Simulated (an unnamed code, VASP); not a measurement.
**P: VASP beside the unnamed code**

```
P
1.0
     2.47002    0.00000    0.00000
     0.00000    2.47002    0.00000
     0.00000    0.00000    2.47002
P
1
Cartesian
  0.0000 0.0000 0.0000
```

Alike in both runs: task single point; functional LDA; k mesh 15 × 15 × 15; occupations fermi-dirac, width 0.1 eV; no spin polarisation.

|  | VASP | unnamed code |
| --- | --- | --- |
| version | VASP 6.6.1 | unnamed code |
| potentials or method | VASP PAW LDA potentials, release 64 (P) | plane waves (420 eV) with PAW, scalar-relativistic |
| plane-wave cutoff (eV) | 500 | 420 |
| valence electrons in the cell | 5 | 5 |

VASP gave:

```
pressure (GPa) : -7.7
```

Question: What did the unnamed code give for the same quantities?

Answer: Pressure (GPa): -7.5.

The unnamed code warns that its potentials were made for another functional, while VASP's fit it. LDA's correlation is that of Perdew and Zunger in VASP and of Perdew and Wang (1992) in the unnamed code.

Time and hardware:

- unnamed code: 0.49 s of wall time on 2 threads of an Arm Neoverse V2, started by `dft run input.yaml --threads 2 --pin off --max-ram 5120MiB --backend cpu --events-out ev --progress --plain --runs-dir out`.

Each run was timed once on a shared host, so it is rough. A run may also have computed things that aren't shown. The unnamed code was a development build. These times show the scale of the cost.
